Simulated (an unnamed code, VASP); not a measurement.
This is a calculation of Ag2O for VASP 6.6.1.

The input INCAR:

```
PREC = Accurate ; ENCUT = 600
EDIFF = 1E-6 ; ISMEAR = -1
SIGMA = 0.05 ; LREAL = F
LASPH = T ; NELM = 120
ALGO = Normal ; ISIF = 2
LWAVE = F ; LCHARG = F
GGA = PE ; NBANDS = 37
GGA_COMPAT = F
```

The input KPOINTS:

```
Automatic mesh
0
Gamma
  6 6 6
```

Contents of POSCAR:

```
Ag2O
1.0
    4.7800860672      0.0000000000      0.0000000000
    0.0000000000      4.7800860672      0.0000000000
    0.0000000000      0.0000000000      4.7800860672
Ag O
4 2
Direct
    0.7500000000      0.2500000000      0.7500000000
    0.7500000000      0.7500000000      0.2500000000
    0.2500000000      0.7500000000      0.7500000000
    0.2500000000      0.2500000000      0.2500000000
    0.5000000000      0.5000000000      0.5000000000
    0.0000000000      0.0000000000      0.0000000000
```

Potentials or basis: VASP PAW PBE potentials, release 64 (Ag, O).

Run with:

```sh
$ cat potpaw_PBE.64/Ag/POTCAR potpaw_PBE.64/O/POTCAR > POTCAR
$ mpirun -np 1 vasp_std > vasp.out
```

Q: Translate it to the unnamed code. Potentials there: unnamed-code PAW.

A: As run (the cutoff follows the program's own potentials):

The input input.yaml:

```yaml
crystal:
  lattice:
    - [4.7800860672, 0.0, 0.0]
    - [0.0, 4.7800860672, 0.0]
    - [0.0, 0.0, 4.7800860672]
  atoms:
    - { symbol: Ag, position: [0.75, 0.25, 0.75] }
    - { symbol: Ag, position: [0.75, 0.75, 0.25] }
    - { symbol: Ag, position: [0.25, 0.75, 0.75] }
    - { symbol: Ag, position: [0.25, 0.25, 0.25] }
    - { symbol: O, position: [0.5, 0.5, 0.5] }
    - { symbol: O, position: [0.0, 0.0, 0.0] }
hamiltonian:
  xc: pbe
  pseudopotentials: { kind: paw }
kpoints:
  mp_grid: { grid: [6, 6, 6] }
scf:
  occupations: { method: fermi_dirac, width: 0.05 }
output:
  forces: true
  stress: true
  eigenvalues: true
```

Potentials or basis: unnamed-code PAW.

Command:

```bash
$ dft run input.yaml --threads 2 --pin off --max-ram 5120MiB --backend cpu --events-out ev --progress --plain --runs-dir out
```

Both were run:

|  | VASP | unnamed code | unnamed code less VASP |
| --- | --- | --- | --- |
| gap on the k mesh at the Fermi level (eV) | none | none | - |
| pressure (GPa) | 1.3 | 1.5 | +0.20 |

A gap of «none» marks a metal or a gap that the smearing closes. The functional is the same, so the differences come from potentials, cutoffs and numerics. VASP's potentials hold 56 valence electrons a cell and the unnamed code's 88, so a difference there can come from the potentials and not from the codes.

How long it took:

|  | VASP | unnamed code |
| --- | --- | --- |
| wall time | not given | 2.6 s |
| run on | 1 core | 2 threads |
| processor | Intel Xeon 8259CL | Arm Neoverse V1 |
| launch command | `mpirun -np 1 vasp_std > vasp.out` | `dft run input.yaml --threads 2 --pin off --max-ram 5120MiB --backend cpu --events-out ev --progress --plain --runs-dir out` |

Each time is that of a single run on a host shared with other jobs, which can slow it. A time includes anything else that the run computed. The unnamed code was a development build.
